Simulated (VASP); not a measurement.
# InP in VASP: notebook, part 2 of 2

VASP 6.6.1. The steps go on from the part before.

## 3. Single point, PBE+D3(BJ)

The input, INCAR:

```
SYSTEM = InP
  PREC = Accurate
  ENCUT = 400
  EDIFF = 1E-6
  ISMEAR = 0
  SIGMA = 0.05
  LREAL = .False.
  LASPH = .True.
  NELM = 120
  ALGO = Normal
  ISIF = 2
  LWAVE = .False.
  LCHARG = .False.
  LDIPOL = .True.
  IDIPOL = 3
  DIPOL = 0.5 0.5 0.380
  GGA = PE
  IVDW = 12
  NBANDS = 26
  GGA_COMPAT = .False.
  NELMDL = -8
```

The input, KPOINTS:

```
regular mesh
0
Gamma
  9 9 1
  0 0 0
```

The input, POSCAR:

```
InP
1.0
    4.2024829624      0.0000000000      0.0000000000
   -2.1012414812      3.6394570044      0.0000000000
    0.0000000000      0.0000000000     18.5080511422
In P
2 2
Direct
    0.3333333333      0.6666666667      0.2703702044
    0.3333333333      1.6666666667      0.5169669712
    0.6666666667      0.3333333333      0.2431374306
    0.6666666667      1.3333333333      0.4897341974
```

Potentials or basis: VASP PAW PBE potentials, release 64 (In_d, P).

Launch:

```console
$ cat potpaw_PBE.64/In_d/POTCAR potpaw_PBE.64/P/POTCAR > POTCAR
$ mpirun -np 1 vasp_std > vasp.out
```

OUTCAR:

```text
SYSTEM = InP
   PREC = Accurate
   ENCUT = 400
   EDIFF = 1E-6
   ISMEAR = 0
   LREAL = .False.
   LASPH = .True.
   NELM = 120
   ISIF = 2
   GGA = PE
   IVDW = 12
   NELMDL = -8
 IVDW          = 12

 ion  position               nearest neighbor table
   1  0.333  0.667  0.270-   3 2.48   3 2.48   3 2.48
   2  0.333  0.667  0.517-   4 2.48   4 2.48   4 2.48
   3  0.667  0.333  0.243-   1 2.48   1 2.48   1 2.48
   4  0.667  0.333  0.490-   2 2.48   2 2.48   2 2.48

  LATTYP: Found a hexagonal cell.
 ALAT       =     4.2024829624
 C/A-ratio  =     4.4040752355

  Lattice vectors:

 A1 = (   4.2024829624,   0.0000000000,   0.0000000000)
 A2 = (  -2.1012414812,   3.6394570044,   0.0000000000)
 A3 = (   0.0000000000,   0.0000000000,  18.5080511422)

Analysis of symmetry for initial positions (statically):
=====================================================================
 Subroutine PRICEL returns:
 Original cell was already a primitive cell.

 Routine SETGRP: Setting up the symmetry group for a
 hexagonal supercell.

 Subroutine GETGRP returns: Found  6 space group operations
 (whereof  6 operations were pure point group operations)
 out of a pool of 24 trial point group operations.

The static configuration has the point symmetry C_3v.

Analysis of symmetry for dynamics (positions and initial velocities):
=====================================================================
 Subroutine PRICEL returns:
 Original cell was already a primitive cell.

 Routine SETGRP: Setting up the symmetry group for a
 hexagonal supercell.

 Subroutine GETGRP returns: Found  6 space group operations
 (whereof  6 operations were pure point group operations)
 out of a pool of 24 trial point group operations.

The dynamic configuration has the point symmetry C_3v.

 Subroutine INISYM returns: Found  6 space group operations
 (whereof  6 operations are pure point group operations),
 and found     1 'primitive' translations

----------------------------------------------------------------------------------------

                                     Primitive cell

  volume of cell :     283.0761

  direct lattice vectors                    reciprocal lattice vectors
     4.202482962  0.000000000  0.000000000     0.237954564  0.137383131  0.000000000
    -2.101241481  3.639457004  0.000000000     0.000000000  0.274766263  0.000000000
     0.000000000  0.000000000 18.508051142     0.000000000  0.000000000  0.054030540

  length of vectors
     4.202482962  4.202482962 18.508051142     0.274766263  0.274766263  0.054030540

  position of ions in fractional coordinates (direct lattice)
     0.333333333  0.666666667  0.270370204
     0.333333333  0.666666667  0.516966971
     0.666666667  0.333333333  0.243137431
     0.666666667  0.333333333  0.489734197

  ion indices of the primitive-cell ions
   primitive index   ion index
                 1           1
                 2           2
                 3           3
                 4           4

----------------------------------------------------------------------------------------

 KPOINTS: regular mesh
[... 30 lines left out ...]
  0.111111  0.111111  0.000000      6.000000
  0.222222  0.111111  0.000000     12.000000
  0.333333  0.111111  0.000000     12.000000
  0.444444  0.111111  0.000000      6.000000
  0.222222  0.222222  0.000000      6.000000
  0.333333  0.222222  0.000000     12.000000
  0.333333  0.333333  0.000000      2.000000
   k-points           NKPTS =     12   k-points in BZ     NKDIM =     12   number of bands    NBANDS=     26
   number of dos      NEDOS =    301   number of ions     NIONS =      4
   total plane-waves  NPLWV =  98784
   dimension x,y,z NGX =    28 NGY =   28 NGZ =  126
   dimension x,y,z NGXF=    56 NGYF=   56 NGZF=  252
   ions per type =               2   2
   NGX,Y,Z   is equivalent  to a cutoff of  11.08, 11.08, 11.32 a.u.
   NGXF,Y,Z  is equivalent  to a cutoff of  22.15, 22.15, 22.64 a.u.
 SYSTEM =  InP
   PREC   = accura    normal or accurate (medium, high low for compatibility)
   ISTART =      0    job   : 0-new  1-cont  2-samecut
   ICHARG =      2    charge: 1-file 2-atom 10-const
   ISPIN  =      1    spin polarized calculation?
   LNONCOLLINEAR =      F non collinear calculations
   LSORBIT =      F    spin-orbit coupling
   LASPH  =      T    aspherical Exc in radial PAW
   ENCUT  =  400.0 eV  29.40 Ry    5.42 a.u.   6.85  6.85 30.18*2*pi/ulx,y,z
   NELM   =    120;   NELMIN=  2; NELMDL= -8     # of ELM steps
   EDIFF  = 0.1E-05   stopping-criterion for ELM
   LREAL  =      F    real-space projection
   EDIFFG = 0.1E-04   stopping-criterion for IOM
   NSW    =      0    number of steps for IOM
   IBRION =     -1    ionic relax: 0-MD 1-quasi-New 2-CG
   NFREE  =      0    steps in history (QN), initial steepest desc. (CG)
   ISIF   =      2    stress and relaxation
   ISYM   =      2    0-nonsym 1-usesym 2-fastsym
   POTIM  = 0.5000    time-step for ionic-motion
   TEBEG  =    0.0;   TEEND  =   0.0 temperature during run
   PSTRESS=    0.0 pullay stress
   NELECT =      36.0000    total number of electrons
   NUPDOWN=      -1.0000    fix difference up-down
   EMIN   =  10.00;   EMAX   =-10.00  energy-range for DOS
   EFERMI =   0.00;   METHOD = LEGACY
   ISMEAR =     0;   SIGMA  =   0.05  broadening in eV -4-tet -1-fermi 0-gaus
   EFERMI_NEDOS =   21; number of points for ismear=-14 and -15
   IALGO  =     38    algorithm
   IMIX   =      4    mixing-type and parameters
     AMIX     =   0.40;   BMIX     =  1.00
     AMIX_MAG =   1.60;   BMIX_MAG =  1.00
  volume/ion in A,a.u.               =      70.77       477.57
  Fermi-wavevector in a.u.,A,eV,Ry     =   0.823268  1.555751  9.221624  0.677770
  Thomas-Fermi vector in A             =   1.934749
   LORBIT       =      0    0 simple, 1 ext, 2 COOP (PROOUT), +10 PAW based schemes
   GGA     = PE    functional components
   LHFCALC =     F    Hartree Fock is set to
   AEXX    =    0.0000 exact exchange contribution
   IVDW    =    12    specifies the selected vdW correction
   LEPSILON=     F    determine dielectric tensor
   LRPA    =     F    only Hartree local field effects (RPA)
 non-spin polarized calculation
 Gauss-broadening in eV      SIGMA  =   0.05
  energy-cutoff  :      400.00
  volume of cell :      283.08
 maximum number of plane-waves:      5169
 NGX is ok and might be reduce to    28
   NGX = 13   NGY = 13   NGZ = 61

 number of electron      35.9999999 magnetization

 dipolmoment           0.000000      0.000000     -0.162891 electrons x Angstroem

 Free energy of the ion-electron system (eV)
  ---------------------------------------------------
  ext. energy  EPLUGINS =         0.00000000
  ---------------------------------------------------
  free energy    TOTEN  =       -15.05959720 eV

  energy without entropy =      -15.05953156  energy(sigma->0) =      -15.05956438

 E-fermi :  -1.0202     XC(G=0):  -4.2315

 val. band max:       -1.1070217097   @ k =   0.3333   0.3333   0.0000
 cond. band min:      -0.9426758066   @ k =   0.0000   0.0000   0.0000
 fundamental gap:      0.1643459031
 Fermi energy:        -1.0202481812

 k-point     1 :       0.0000    0.0000    0.0000
  band No.  band energies     occupation
      1     -16.1862      2.00000
      2     -16.0460      2.00000
      3     -16.0460      2.00000
      4     -15.9468      2.00000
      5     -15.9468      2.00000
      6     -15.2600      2.00000
[... 337 lines left out ...]
     25       4.6529      0.00000
     26       5.6946      0.00000

------------------------ aborting loop because EDIFF is reached ----------------------------------------

 vacuum level on the upper side and lower side of the slab       (xc-potential included)        -0.962         0.823

 Edisp (eV)   -0.67895

 E8    (eV) :    -0.3094

  FORCE on cell =-STRESS in cart. coord.  units (eV):
  Direction    XX          YY          ZZ          XY          YZ          ZX
  --------------------------------------------------------------------------------------
  -------------------------------------------------------------------------------------
  Total      -0.24735    -0.24735    -0.11329     0.00000    -0.00000     0.00000
  in kB      -1.39994    -1.39994    -0.64120     0.00000    -0.00000     0.00000
  external pressure =       -1.15 kB  Pullay stress =        0.00 kB

 VOLUME and BASIS-vectors are now :
 -----------------------------------------------------------------------------
  energy-cutoff  :      400.00
  volume of cell :      283.08
      direct lattice vectors                 reciprocal lattice vectors
     4.202482962  0.000000000  0.000000000     0.237954564  0.137383131  0.000000000
    -2.101241481  3.639457004  0.000000000     0.000000000  0.274766263  0.000000000
     0.000000000  0.000000000 18.508051142     0.000000000  0.000000000  0.054030540

 POSITION                                       TOTAL-FORCE (eV/Angst)
 -----------------------------------------------------------------------------------
     -0.00000      2.42630      5.00403         0.000000     -0.000000      0.037117
     -0.00000      2.42630      9.56805        -0.000000     -0.000000      0.022629
      2.10124      1.21315      4.50000        -0.000000      0.000000     -0.014700
      2.10124      1.21315      9.06403         0.000000     -0.000000     -0.045047
 -----------------------------------------------------------------------------------
    total drift:                                0.000002     -0.000003      0.002003

  FREE ENERGIE OF THE ION-ELECTRON SYSTEM (eV)
  ---------------------------------------------------
  free  energy   TOTEN  =       -15.7385486260 eV

  energy  without entropy=      -15.7384829827  energy(sigma->0) =      -15.73851580

 vacuum level on the upper side and lower side of the slab         2.567         4.497
```

Wall time 2.3 min (1 thread of Intel Xeon 6975P-C, shared host); peak memory 0.32 GiB.

What came out:

```
Free energy                : -15.7385 eV
Largest force              : 0.045 eV/Å
Band gap on the k mesh     : 0.16 eV, indirect (least direct gap 0.39 eV)
Dispersion energy per atom : -0.170 eV
```

Forces on the atoms (eV/Å):
```
In   0.000  0.000  0.037
In   0.000  0.000  0.023
P    0.000  0.000 -0.015
P    0.000  0.000 -0.045
```

Levels at points of the mesh, in eV from the valence-band top:
```
           k point  band 14  band 15  band 16  band 17  band 18  band 19  band 20  band 21  band 22  band 23
(0.00, 0.00, 0.00)    -1.96    -1.17    -1.17    -0.23    -0.23     0.16     1.11     2.57     4.00     4.00
```

Caveat: spin-orbit coupling is left out, which moves the levels of the heavy elements.

## 4. Single point, PBE+D3(BJ)

The input, INCAR:

```
  PREC = Accurate
  ENCUT = 400
  EDIFF = 1E-6
  ISMEAR = 0
  SIGMA = 0.05
  LREAL = False
  LASPH = True
  NELM = 120
  ALGO = Normal
  ISIF = 2
  LWAVE = False
  LCHARG = False
  LDIPOL = True
  IDIPOL = 3
  DIPOL = 0.5 0.5 0.380
  GGA = PE
  IVDW = 12
  NBANDS = 26
  GGA_COMPAT = False
  NELMDL = -8
```

The input, KPOINTS:

```
Automatic mesh
0
Gamma
  9 9 1
```

The input, POSCAR:

```
InP
1.0
    4.2024829624      0.0000000000      0.0000000000
   -2.1012414812      3.6394570044      0.0000000000
    0.0000000000      0.0000000000     18.5080511422
In P
2 2
Direct
    0.3333333333      0.6666666667      0.2703702044
    0.6666666667      1.3333333333      0.5169669712
    0.6666666667      0.3333333333      0.2431374306
    1.0000000000      1.0000000000      0.4897341974
```

Launch:

```console
$ cat potpaw_PBE.64/In_d/POTCAR potpaw_PBE.64/P/POTCAR > POTCAR
$ mpirun -np 1 vasp_std > vasp.out
```

It took 2.4 min on 1 thread of Intel Xeon 6975P-C, shared host; peak memory 0.32 GiB.

Results (log left out):

| Property | Result |
| --- | --- |
| Free energy | -15.7949 eV |
| Largest force | 0.098 eV/Å |
| Band gap on the k mesh | 0.36 eV, indirect (least direct gap 0.49 eV) |
| Dispersion energy per atom | -0.170 eV |

Forces in eV/Å, atoms in the order of the input:
```
In   0.000  0.000  0.098
In   0.000  0.000 -0.064
P    0.000  0.000  0.040
P    0.000  0.000 -0.074
```

Levels at points of the mesh, in eV from the valence-band top:
| k point | band 16 | band 17 | band 18 | band 19 | band 20 | band 21 |
| --- | --- | --- | --- | --- | --- | --- |
| (0.00, 0.00, 0.00) | -0.99 | -0.13 | -0.13 | 0.36 | 1.20 | 2.73 |

Caveat: spin-orbit coupling is left out, which moves the levels of the heavy elements.
